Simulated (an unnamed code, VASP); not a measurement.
## ZnCu2: VASP beside the unnamed code

Contents of INCAR:

```
SYSTEM = ZnCu2
PREC     = Accurate       ! precision mode
ENCUT    = 520            ! plane-wave cutoff, eV
EDIFF    = 1E-6           ! SCF threshold, eV
ISMEAR   = 0              ! smearing method
SIGMA    = 0.1            ! smearing width, eV
LREAL    = .FALSE.        ! projectors in reciprocal space
LASPH    = .TRUE.         ! aspherical terms in the spheres
NELM     = 80             ! most SCF steps
ALGO     = Normal         ! electronic algorithm
ISIF     = 2              ! what is computed and relaxed
LWAVE    = .FALSE.        ! write WAVECAR
LCHARG   = .FALSE.        ! write CHGCAR
GGA      = PS             ! functional
NBANDS   = 24             ! bands
```

Contents of KPOINTS:

```
regular mesh
0
G
  6 6 2
  0 0 0
```

POSCAR

```
ZnCu2
1.0
    2.5375797794     -0.0115981594     -0.0350591418
   -1.2788341904      2.2156407759      0.0115947868
   -0.0853928702     -0.0166914713      6.3101088236
Zn Cu
1 2
Direct
   -0.0010596068      0.0026753492      0.0094304986
    0.3154329817      0.6279793371      0.6692065146
    0.6658850160      0.3488944076      0.3426438155
```

Input for the unnamed code:

```yaml
crystal:
  lattice:
    - [2.5375797794, -0.0115981594, -0.0350591418]
    - [-1.2788341904, 2.2156407759, 0.0115947868]
    - [-0.0853928702, -0.0166914713, 6.3101088236]
  atoms:
    - { symbol: Zn, position: [-0.0010596068, 0.0026753492, 0.0094304986] }
    - { symbol: Cu, position: [0.3154329817, 0.6279793371, 0.6692065146] }
    - { symbol: Cu, position: [0.665885016, 0.3488944076, 0.3426438155] }
basis:
  ecutwfc: 420
kpoints:
  mp_grid: { grid: [6, 6, 2] }
hamiltonian:
  xc: pbesol
scf:
  occupations: { method: gaussian, width: 0.1 }
output:
  forces: true
  stress: true
  eigenvalues: true
```

Change from the starting cell: kmesh displaced: [6, 6, 2] Gamma-centred.

Alike in both runs: task single point; functional PBEsol; k mesh 6 × 6 × 2; occupations gaussian, width 0.1 eV; no spin polarisation.

|  | VASP | unnamed code |
| --- | --- | --- |
| version | VASP 6.6.1 | unnamed code |
| potentials or method | VASP PAW PBE potentials, release 64 (Zn, Cu), cutoff 520 eV | scalar-relativistic, plane waves, PAW |
| valence electrons in the cell | 34 | 50 |

```csv
,VASP,unnamed code,unnamed code less VASP
gap on the k mesh at the Fermi level (eV),none,none,-
pressure (GPa),4.1,3.4,-0.72
"traceless stress, the component that is largest in VASP (GPa)",-5.74,-5.76,-0.020
rms of the force components (eV/Å),0.094,0.092,-0.0024
```

VASP's potentials were made for PBE, not for PBEsol. Atom by atom the forces differ by 0.006 eV/Å (rms over components). A gap of «none» marks a metal or a gap that the smearing closes. The functional is the same, so the differences come from potentials, cutoffs and numerics. VASP's potentials hold 34 valence electrons a cell and the unnamed code's 50, so a difference there can come from the potentials and not from the codes.

The k mesh is coarse, so the values compare programs but aren't converged.
